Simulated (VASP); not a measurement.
The system is In2O3.

```
In O
1.0
    -5.05850    5.05850    5.05850
     5.05850   -5.05850    5.05850
     5.05850    5.05850   -5.05850
In O
16 24
Direct
  0.50000 0.50000 0.50000
  0.50000 0.00000 0.00000
  0.00000 0.50000 0.00000
  0.00000 0.00000 0.50000
  0.25000 0.71630 0.46630
  0.75000 0.78370 0.03370
  0.46630 0.25000 0.71630
  0.03370 0.75000 0.78370
  0.71630 0.46630 0.25000
  0.78370 0.03370 0.75000
  0.75000 0.28370 0.53370
  0.25000 0.21630 0.96630
  0.53370 0.75000 0.28370
  0.96630 0.25000 0.21630
  0.28370 0.53370 0.75000
  0.21630 0.96630 0.25000
  0.53540 0.77080 0.54700
  0.72380 0.98840 0.95300
  0.96460 0.51160 0.23540
  0.77620 0.72920 0.26460
  0.54700 0.53540 0.77080
  0.95300 0.72380 0.98840
  0.23540 0.96460 0.51160
  0.26460 0.77620 0.72920
  0.77080 0.54700 0.53540
  0.98840 0.95300 0.72380
  0.51160 0.23540 0.96460
  0.72920 0.26460 0.77620
  0.46460 0.22920 0.45300
  0.27620 0.01160 0.04700
  0.03540 0.48840 0.76460
  0.22380 0.27080 0.73540
  0.45300 0.46460 0.22920
  0.04700 0.27620 0.01160
  0.76460 0.03540 0.48840
  0.73540 0.22380 0.27080
  0.22920 0.45300 0.46460
  0.01160 0.04700 0.27620
  0.48840 0.76460 0.03540
  0.27080 0.73540 0.22380
```

* Program: VASP 6.6.1
* Task: relaxation of cell and atoms
* Functional: PBE
* Potentials or basis: VASP PAW PBE potentials, release 64 (In_d, O)
* Cutoff: 600 eV
* k mesh: 2 × 2 × 2
* Occupations: gaussian, width 0.01 eV
* Spin: no spin polarisation

At the start: pressure 8.3 GPa; volume 12.94 Å³/atom.

Task: How do energy, volume and symmetry change on relaxing?

Result: Over 15 steps the energy falls by 19.5 meV/atom and the volume is 13.63 Å³/atom (+5.3 %); space group Ia-3 (No. 206, to 0.1 Å) before and after.

Step by step:
```tsv
step	energy change (eV)	largest force (eV/Å)	pressure (GPa)	volume (Å³)
1	0.0000	0.3323	8.28	517.76
2	-0.2241	0.2826	-6.12	569.53
3	-0.7058	0.2395	-0.33	545.13
4	-0.7059	0.2398	-0.19	544.58
5	-0.7524	0.1288	-0.01	544.49
6	-0.7676	0.0800	0.16	544.41
7	-0.7751	0.0522	-0.13	545.55
8	-0.7769	0.0384	-0.27	546.20
9	-0.7771	0.0333	-0.29	546.50
10	-0.7791	0.0246	0.24	544.67
11	-0.7795	0.0228	0.08	545.16
12	-0.7805	0.0204	0.03	545.33
13	-0.7809	0.0269	-0.02	545.49
14	-0.7809	0.0289	-0.03	545.55
15	-0.7813	0.0041	0.03	545.33
```

Final structure:
```
In O
1.0
    -5.14674    5.14674    5.14674
     5.14674   -5.14674    5.14674
     5.14674    5.14674   -5.14674
In O
16 24
Direct
  0.50000 0.50000 0.50000
  0.50000 0.00000 0.00000
  0.00000 0.50000 0.00000
  0.00000 0.00000 0.50000
  0.25000 0.71613 0.46613
  0.75000 0.78387 0.03387
  0.46613 0.25000 0.71613
  0.03387 0.75000 0.78387
  0.71613 0.46613 0.25000
  0.78387 0.03387 0.75000
  0.75000 0.28387 0.53387
  0.25000 0.21613 0.96613
  0.53387 0.75000 0.28387
  0.96613 0.25000 0.21613
  0.28387 0.53387 0.75000
  0.21613 0.96613 0.25000
  0.53697 0.77213 0.54427
  0.72786 0.99270 0.95573
  0.96303 0.50730 0.23516
  0.77214 0.72787 0.26484
  0.54427 0.53697 0.77213
  0.95573 0.72786 0.99270
  0.23516 0.96303 0.50730
  0.26484 0.77214 0.72787
  0.77213 0.54427 0.53697
  0.99270 0.95573 0.72786
  0.50730 0.23516 0.96303
  0.72787 0.26484 0.77214
  0.46303 0.22787 0.45573
  0.27214 0.00730 0.04427
  0.03697 0.49270 0.76484
  0.22786 0.27213 0.73516
  0.45573 0.46303 0.22787
  0.04427 0.27214 0.00730
  0.76484 0.03697 0.49270
  0.73516 0.22786 0.27213
  0.22787 0.45573 0.46303
  0.00730 0.04427 0.27214
  0.49270 0.76484 0.03697
  0.27213 0.73516 0.22786
```

Caveat: the k points lie up to 0.43 Å⁻¹ apart in the final cell.

Time and hardware: the PBE cell relaxation behind this (40 atoms in its input) took 22 min of wall time on one NVIDIA H100 GPU, with one MPI rank of AMD EPYC 7R13 (Zen 3). Launch command: `mpirun -np 1 vasp_std > vasp.out`. The host and GPU were shared, so the time is rough.
